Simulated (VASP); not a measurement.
# Si (a cell with a defect) in VASP: notebook

Runs on Si (a cell with a defect). Level: PBEsol. Tasks: single point.

All numbers are computed with VASP 6.6.1; they aren't measurements. Logs are shortened: lines on timing, memory, paths and dates and some standing lists are left out, and cuts for length are marked.

## Step 1: The cell of the first run

The cell holds a defect, 17 atoms: a = 7.679 Å, b = 7.679 Å, c = 7.679 Å, α = 60.00°, β = 60.00°, γ = 60.00°.

## Step 2: Single point, PBEsol

INCAR

```
PREC = Accurate
ENCUT = 400
EDIFF = 1E-6
ISMEAR = 0
SIGMA = 0.05
LREAL = F
LASPH = T
NELM = 120
ALGO = Normal
ISIF = 2
LWAVE = F
LCHARG = T
GGA = PS
LELF = T
LVHAR = T
NBANDS = 48
GGA_COMPAT = F
```

KPOINTS

```
regular mesh
0
Gamma
  2 2 2
```

POSCAR

```
Si
1.0
    0.0000000000      5.4300000000      5.4300000000
    5.4300000000      0.0000000000      5.4300000000
    5.4300000000      5.4300000000      0.0000000000
Si
17
Direct
   -0.0260220074     -0.0258689687      0.0777579190
    0.1317619705      0.1308190608      0.1304291897
    0.0184953039      0.0168378453      0.5046538674
    0.1016178637      0.1011528545      0.6962399632
    0.0066045120      0.5021754144     -0.0108334254
    0.1320487109      0.6069680479      0.1303050645
    0.0188826888      0.4601171271      0.5045268877
    0.1360306630      0.6237321363      0.6168930939
    0.5029991713      0.0054500000     -0.0111722836
    0.6067927256      0.1318505525      0.1299336096
    0.4604127993      0.0180886740      0.5041639963
    0.6246160221      0.1354922652      0.6166064457
    0.5032527624      0.5030988029     -0.0113021179
    0.6354857274      0.6343822284      0.0962231123
    0.5106335175      0.5101283610      0.4693541436
    0.6246005525      0.6236618785      0.6164992634
    0.8356999079      0.8359606814      0.4922649171
```

Potentials or basis: VASP PAW PBE potentials, release 64 (Si).

Launch:

```bash
> cat potpaw_PBE.64/Si/POTCAR > POTCAR
> mpirun -np 1 vasp_std > vasp.out
```

OUTCAR:

```text
PREC = Accurate
   ENCUT = 400
   EDIFF = 1E-6
   ISMEAR = 0
   LREAL = F
   LASPH = T
   NELM = 120
   ISIF = 2
   GGA = PS

 ion  position               nearest neighbor table
   1  0.974  0.974  0.078-   2 2.35   6 2.35  10 2.35   4 2.39  17 2.60
   2  0.132  0.131  0.130-   9 2.33   5 2.33   1 2.35   3 2.35
   3  0.018  0.017  0.505-   4 2.30   2 2.35   8 2.47  17 2.47  12 2.48
   4  0.102  0.101  0.696-  11 2.30   7 2.30   3 2.30   1 2.39
   5  0.007  0.502  0.989-  14 2.33   2 2.33   6 2.33   8 2.33
   6  0.132  0.607  0.130-  13 2.33   5 2.33   1 2.35   7 2.35
   7  0.019  0.460  0.505-   4 2.30   6 2.35  17 2.47   8 2.47  16 2.48
   8  0.136  0.624  0.617-   5 2.33  15 2.35  17 2.40   3 2.47   7 2.47
   9  0.503  0.005  0.989-  14 2.33   2 2.33  10 2.33  12 2.33
  10  0.607  0.132  0.130-  13 2.33   9 2.33   1 2.35  11 2.35
  11  0.460  0.018  0.504-   4 2.30  10 2.35  17 2.47  12 2.48  16 2.48
  12  0.625  0.135  0.617-   9 2.33  15 2.35  17 2.40   3 2.48  11 2.48
  13  0.503  0.503  0.989-  14 2.33   6 2.33  10 2.33  16 2.33
  14  0.635  0.634  0.096-  13 2.33   9 2.33   5 2.33  15 2.34
  15  0.511  0.510  0.469-  14 2.34   8 2.35  12 2.35  16 2.35
  16  0.625  0.624  0.616-  13 2.33  15 2.35  17 2.40   7 2.48  11 2.48
  17  0.836  0.836  0.492-  16 2.40  12 2.40   8 2.40  11 2.47   7 2.47   3 2.47   1 2.60

  LATTYP: Found a face centered cubic cell.
 ALAT       =    10.8600000000

  Lattice vectors:

 A1 = (   0.0000000000,   5.4300000000,   5.4300000000)
 A2 = (   5.4300000000,   0.0000000000,   5.4300000000)
 A3 = (   5.4300000000,   5.4300000000,   0.0000000000)

Analysis of symmetry for initial positions (statically):
=====================================================================
 Subroutine PRICEL returns:
 Original cell was already a primitive cell.

 Routine SETGRP: Setting up the symmetry group for a
 face centered cubic supercell.

 Subroutine GETGRP returns: Found  1 space group operations
 (whereof  1 operations were pure point group operations)
 out of a pool of 48 trial point group operations.

The static configuration has the point symmetry C_1 .

Analysis of symmetry for dynamics (positions and initial velocities):
=====================================================================
 Subroutine PRICEL returns:
 Original cell was already a primitive cell.

 Routine SETGRP: Setting up the symmetry group for a
[... 121 lines left out ...]
   EDIFFG = 0.1E-04   stopping-criterion for IOM
   NSW    =      0    number of steps for IOM
   IBRION =     -1    ionic relax: 0-MD 1-quasi-New 2-CG
   NFREE  =      0    steps in history (QN), initial steepest desc. (CG)
   ISIF   =      2    stress and relaxation
   ISYM   =      2    0-nonsym 1-usesym 2-fastsym
   POTIM  = 0.5000    time-step for ionic-motion
   TEBEG  =    0.0;   TEEND  =   0.0 temperature during run
   PSTRESS=    0.0 pullay stress
   NELECT =      68.0000    total number of electrons
   NUPDOWN=      -1.0000    fix difference up-down
   EMIN   =  10.00;   EMAX   =-10.00  energy-range for DOS
   EFERMI =   0.00;   METHOD = LEGACY
   ISMEAR =     0;   SIGMA  =   0.05  broadening in eV -4-tet -1-fermi 0-gaus
   EFERMI_NEDOS =   21; number of points for ismear=-14 and -15
   IALGO  =     38    algorithm
   IMIX   =      4    mixing-type and parameters
     AMIX     =   0.40;   BMIX     =  1.00
     AMIX_MAG =   1.60;   BMIX_MAG =  1.00
  volume/ion in A,a.u.               =      18.84       127.11
  Fermi-wavevector in a.u.,A,eV,Ry     =   0.976715  1.845724 12.979587  0.953973
  Thomas-Fermi vector in A             =   2.107356
   LORBIT       =      0    0 simple, 1 ext, 2 COOP (PROOUT), +10 PAW based schemes
   GGA     = PS    functional components
   LHFCALC =     F    Hartree Fock is set to
   AEXX    =    0.0000 exact exchange contribution
   IVDW    =     0    specifies the selected vdW correction
   LEPSILON=     F    determine dielectric tensor
   LRPA    =     F    only Hartree local field effects (RPA)
 non-spin polarized calculation
 Gauss-broadening in eV      SIGMA  =   0.05
  energy-cutoff  :      400.00
  volume of cell :      320.21
 maximum number of plane-waves:      5817
   NGX = 25   NGY = 25   NGZ = 25

 number of electron      67.9999998 magnetization

 Free energy of the ion-electron system (eV)
  ---------------------------------------------------
  ext. energy  EPLUGINS =         0.00000000
  ---------------------------------------------------
  free energy    TOTEN  =       -93.66401811 eV

  energy without entropy =      -93.65239525  energy(sigma->0) =      -93.65820668

 E-fermi :   6.6668     XC(G=0):  -9.8253

 val. band max:        6.6110289186   @ k =   0.0000   0.0000   0.0000
 cond. band min:       6.6783915890   @ k =   0.5000   0.0000   0.5000
 fundamental gap:      0.0673626704
 Fermi energy:         6.6667841974

 k-point     1 :       0.0000    0.0000    0.0000
  band No.  band energies     occupation
      1      -6.3004      2.00000
      2      -3.9138      2.00000
      3      -3.6467      2.00000
      4      -3.6462      2.00000
      5      -3.4498      2.00000
      6      -2.7913      2.00000
[... 381 lines left out ...]
     45      10.1787      0.00000
     46      10.2984      0.00000
 [bands above 46 left out]

------------------------ aborting loop because EDIFF is reached ----------------------------------------

  FORCE on cell =-STRESS in cart. coord.  units (eV):
  Direction    XX          YY          ZZ          XY          YZ          ZX
  --------------------------------------------------------------------------------------
  -------------------------------------------------------------------------------------
  Total        4.9149801      4.8417948      4.9486948     -0.9199409      0.9355177      0.9626226
  in kB       24.5925103     24.2263215     24.7612047     -4.6030005      4.6809403      4.8165617
  external PRESSURE =      24.5266788 kB  Pullay stress =       0.0000000 kB

 VOLUME and BASIS-vectors are now :
 -----------------------------------------------------------------------------
  energy-cutoff  :      400.00
  volume of cell :      320.21
      direct lattice vectors                 reciprocal lattice vectors
     0.000000000  5.430000000  5.430000000    -0.092081031  0.092081031  0.092081031
     5.430000000  0.000000000  5.430000000     0.092081031 -0.092081031  0.092081031
     5.430000000  5.430000000  0.000000000     0.092081031  0.092081031 -0.092081031

 POSITION                                       TOTAL-FORCE (eV/Angst)
 -----------------------------------------------------------------------------------
      5.71176      5.71093     10.57823         0.012781      0.014887     -0.012684
      1.41858      1.42370      1.42581        -0.014788     -0.017603      0.003681
      2.83170      2.84070      0.19186         0.013433      0.004870      0.011131
      4.32984      4.33237      1.10104         0.016268      0.013146     -0.017185
      8.09799      5.40704      2.76268         0.013731      0.001364     -0.011067
      4.00339      1.42458      4.01286        -0.001164     -0.018848      0.014755
[... 9 lines left out ...]
      6.73408      6.73917      6.77807        -0.015209     -0.018832     -0.015620
      7.21226      7.21085      9.07712        -0.024267     -0.012762      0.029664
 -----------------------------------------------------------------------------------
    total drift:                                0.000110      0.000108     -0.000093

  FREE ENERGIE OF THE ION-ELECTRON SYSTEM (eV)
  ---------------------------------------------------
  free  energy   TOTEN  =       -93.6640181128 eV

  energy  without entropy=      -93.6523952497  energy(sigma->0) =      -93.65820668
```

stdout:

```text
POSCAR found type information on POSCAR Si
 POSCAR found :  1 types and      17 ions
 scaLAPACK will be used
 -----------------------------------------------------------------------------
|                                                                             |
|                                                                             |
|     You have a (more or less) 'large supercell' and for larger cells it     |
|     might be more efficient to use real-space projection operators.         |
|     Therefore, try LREAL= Auto in the INCAR file.                           |
|     Mind: For very accurate calculation, you might also keep the            |
|     reciprocal projection scheme (i.e. LREAL=.FALSE.).                      |
|                                                                             |
 -----------------------------------------------------------------------------

 -----------------------------------------------------------------------------
|                                                                             |
|                                                                             |
|     You enforced a specific xc type in the INCAR file but a different       |
|     I HOPE YOU KNOW WHAT YOU ARE DOING!                                     |
|                                                                             |
 -----------------------------------------------------------------------------

 LDA part: xc-table for (Slater+PW92), standard interpolation
 POSCAR, INCAR and KPOINTS ok, starting setup
 FFT: planning ... GRIDC
 FFT: planning ... GRID_SOFT
 FFT: planning ... GRID
 WAVECAR not read
 entering main loop
```

Run time: 2.7 min. Hardware: 1 thread of Intel Xeon (Emerald Rapids), shared host; peak memory 0.34 GiB.

What came out:

* Free energy: -93.6640 eV
* Pressure: 2.5 GPa
* Largest force: 0.040 eV/Å
* Band gap on the k mesh: zero (bands 34 and 35 overlap by 0.08 eV)

Forces in eV/Å, atoms in the order of the input:
```
Si   0.013  0.015 -0.013
Si  -0.015 -0.018  0.004
Si   0.013  0.005  0.011
Si   0.016  0.013 -0.017
Si   0.014  0.001 -0.011
Si  -0.001 -0.019  0.015
Si  -0.011  0.002 -0.015
Si  -0.018  0.010  0.017
Si   0.006  0.015 -0.005
Si  -0.018  0.006  0.017
Si   0.004 -0.009 -0.008
Si   0.014 -0.019  0.015
Si   0.005  0.012 -0.008
Si   0.021  0.017 -0.021
Si  -0.005  0.000  0.006
Si  -0.015 -0.019 -0.016
Si  -0.024 -0.013  0.030
```

Caveat: the k points lie up to 0.50 Å⁻¹ apart; the PAW data sets were made with another functional, which shifts forces and pressure a little.

## Step 3: Single point, PBEsol

Changes to INCAR since step 2:

```diff
@@ -11,6 +11,4 @@
 LWAVE = F
-LCHARG = T
+LCHARG = F
 GGA = PS
-LELF = T
-LVHAR = T
 NBANDS = 48
```

KPOINTS

```
Automatic mesh
0
Gamma
  2 2 2
```

POSCAR

```
Si
1.0
    0.0000000000      5.4300000000      5.4300000000
    5.4300000000      0.0000000000      5.4300000000
    5.4300000000      5.4300000000      0.0000000000
Si
17
Direct
    0.0141536832      0.0138662063     -0.0259126151
    0.1300176796      0.1297009208      0.1151626151
   -0.0250209024     -0.0252980663      0.4821417127
    0.1025787293      0.1023150092      0.6098096685
    0.0111215470      0.5005506446      0.0073753223
    0.1434959484      0.6200239411      0.1268906077
    0.0135684162      0.4668442910      0.5208216390
    0.1299143646      0.6075797422      0.6365502762
    0.5008686004      0.0107862799      0.0073649171
    0.6203239411      0.1431987109      0.1268609576
    0.4671244936      0.0132832413      0.5207738490
    0.6078491713      0.1296040516      0.6365410681
    0.5148578269      0.5145567219      0.0214143646
    0.6401980663      0.6398652855      0.1462558932
    0.5007531308      0.5004407919      0.5171216390
    0.6198888582      0.6196107735      0.6501813076
    0.8260230203      0.8257204420      0.3328018416
```

Potentials or basis: VASP PAW PBE potentials, release 64 (Si).

Launch:

```bash
> cat potpaw_PBE.64/Si/POTCAR > POTCAR
> mpirun -np 1 vasp_std > vasp.out
```

Wall time 2 min (1 thread of Intel Xeon (Emerald Rapids), shared host); peak memory 0.34 GiB.

The run converged. Its results:

- Free energy: -93.6372 eV
- Pressure: 2.6 GPa
- Largest force: 0.071 eV/Å
- Band gap on the k mesh: 0.06 eV

Forces on the atoms (eV/Å):
```
Si  -0.015 -0.015  0.016
Si  -0.005 -0.005  0.009
Si  -0.032 -0.032 -0.031
Si  -0.026 -0.026 -0.026
Si   0.006  0.001  0.000
Si   0.017 -0.001  0.000
Si  -0.014  0.018 -0.012
Si  -0.001  0.011 -0.002
Si   0.002  0.006  0.000
Si  -0.001  0.017  0.000
Si   0.019 -0.014 -0.012
Si   0.011 -0.001 -0.002
Si  -0.003 -0.003 -0.002
Si  -0.004 -0.004 -0.006
Si   0.004  0.004  0.006
Si   0.001  0.001  0.021
Si   0.041  0.041  0.041
```

Stress tensor (GPa, compression positive):
```
 2.65 -0.40 -0.40
-0.40  2.65 -0.40
-0.40 -0.40  2.64
```

Levels at points of the mesh, in eV from the valence-band top:
```csv
k point,band 32,band 33,band 34,band 35,band 36,band 37
"(0.00, 0.00, 0.00)",-0.53,-0.53,-0.32,0.06,0.07,0.36
"(0.50, 0.00, 0.00)",-1.18,-0.71,-0.12,0.35,0.75,1.03
"(0.00, 0.50, 0.00)",-1.18,-0.71,-0.12,0.35,0.75,1.03
"(0.00, 0.00, 0.50)",-1.18,-0.71,-0.12,0.35,0.75,1.03
"(0.50, 0.50, 0.50)",-1.10,-1.10,-0.05,0.50,0.50,1.32
"(0.50, 0.50, 0.00)",-1.53,-0.47,0.00,0.57,1.49,1.60
"(0.00, 0.50, 0.50)",-1.53,-0.47,0.00,0.57,1.49,1.61
"(0.50, 0.00, 0.50)",-1.53,-0.47,0.00,0.57,1.49,1.61
```

Caveat: the k points lie up to 0.50 Å⁻¹ apart; the PAW data sets were made with another functional, which shifts forces and pressure a little.

## Step 4: Single point, PBEsol

INCAR

```
ALGO = Normal
EDIFF = 1E-6
ENCUT = 400
GGA = PS
GGA_COMPAT = False
ISIF = 2
ISMEAR = 0
LASPH = True
LCHARG = False
LREAL = False
LWAVE = False
NBANDS = 48
NELM = 120
PREC = Accurate
SIGMA = 0.05
```

KPOINTS

```
k-points
0
Gamma
  2 2 2
```

POSCAR

```
Si
1.0
    0.0000000000      5.4300000000      5.4300000000
    5.4300000000      0.0000000000      5.4300000000
    5.4300000000      5.4300000000      0.0000000000
Si
17
Direct
    0.0034629834      0.0028068140     -0.0099661142
    0.1248765193      0.1243223757      0.1274673112
   -0.0065098527     -0.0068999079      0.5056965930
    0.1200847145      0.1196836096      0.6207163904
   -0.0025880295      0.4967545120      0.0115099448
    0.1291680479      0.6196302947      0.1291849908
   -0.0007875691      0.4880908840      0.5117612339
    0.1230295580      0.6158645488      0.6389326888
    0.4973061694     -0.0031566298      0.0115505525
    0.6202432781      0.1286217311      0.1291425414
    0.4885008287     -0.0011774401      0.5117617864
    0.6162658379      0.1225894107      0.6389833333
    0.5012050645      0.5006645488      0.0147439227
    0.6239284530      0.6233610497      0.1427032228
    0.4955520258      0.4951061694      0.5163234807
    0.6185906998      0.6182017495      0.6425901473
    0.8695188766      0.8691172192      0.3693118785
```

Launch:

```bash
> cat potpaw_PBE.64/Si/POTCAR > POTCAR
> mpirun -np 1 vasp_std > vasp.out
```

It took 86 s on 1 thread of Intel Xeon 8481C, shared host; peak memory 0.34 GiB.

It converged, with:

```
Free energy            : -93.8977 eV
Pressure               : 3.4 GPa
Largest force          : 0.104 eV/Å
Band gap on the k mesh : zero (bands 34 and 35 overlap by 0.24 eV)
```

Forces on the atoms (eV/Å):
```
Si   0.026  0.025 -0.030
Si   0.007  0.007  0.003
Si   0.038  0.039  0.053
Si   0.040  0.041  0.015
Si  -0.009 -0.020 -0.008
Si  -0.004 -0.012 -0.019
Si  -0.011 -0.005 -0.002
Si  -0.001 -0.008  0.013
Si  -0.020 -0.009 -0.008
Si  -0.012 -0.004 -0.019
Si  -0.005 -0.011 -0.002
Si  -0.008 -0.001  0.013
Si  -0.030 -0.030 -0.019
Si  -0.037 -0.038 -0.014
Si  -0.025 -0.026  0.011
Si  -0.021 -0.020  0.005
Si   0.073  0.073  0.009
```

Levels at points of the mesh, in eV from the Fermi level:
| k point | band 32 | band 33 | band 34 | band 35 | band 36 | band 37 |
| --- | --- | --- | --- | --- | --- | --- |
| (0.00, 0.00, 0.00) | -0.75 | -0.74 | -0.28 | -0.21 | -0.18 | 0.04 |
| (0.50, 0.00, 0.00) | -1.36 | -1.32 | -0.30 | 0.45 | 0.60 | 0.85 |
| (0.00, 0.50, 0.00) | -1.36 | -1.32 | -0.30 | 0.45 | 0.60 | 0.85 |
| (0.00, 0.00, 0.50) | -1.37 | -1.33 | -0.30 | 0.49 | 0.61 | 0.85 |
| (0.50, 0.50, 0.50) | -1.34 | -1.33 | -0.33 | 0.45 | 0.50 | 0.94 |
| (0.50, 0.50, 0.00) | -1.80 | -0.93 | 0.02 | 0.70 | 1.05 | 1.08 |
| (0.00, 0.50, 0.50) | -1.80 | -0.94 | 0.02 | 0.70 | 1.03 | 1.10 |
| (0.50, 0.00, 0.50) | -1.80 | -0.95 | 0.02 | 0.70 | 1.03 | 1.10 |

Caveat: the k points lie up to 0.50 Å⁻¹ apart; the PAW data sets were made with another functional, which shifts forces and pressure a little.

## Step 5: Overview

| cell | gap on the mesh (eV) | pressure (GPa) | largest force (eV/Å) |
| --- | --- | --- | --- |
| as given, atomic positions A | none | 2.5 | 0.04 |
| as given, atomic positions B | 0.06 | 2.6 | 0.07 |
| as given, atomic positions C | none | 3.4 | 0.10 |

Alike in all rows: task single point; level PBEsol; potentials or basis VASP PAW PBE potentials, release 64 (Si); no spin polarisation; k mesh 2 × 2 × 2; cutoff (eV) 400; smearing gaussian 0.05 eV.

Caveats: all runs use coarse meshes; the PAW data sets were made with another functional, which shifts forces and pressure a little.

Absolute energies hang on the potentials; compare differences alone.

The gap in the log of VASP goes by the Fermi energy; the results here count the filled bands.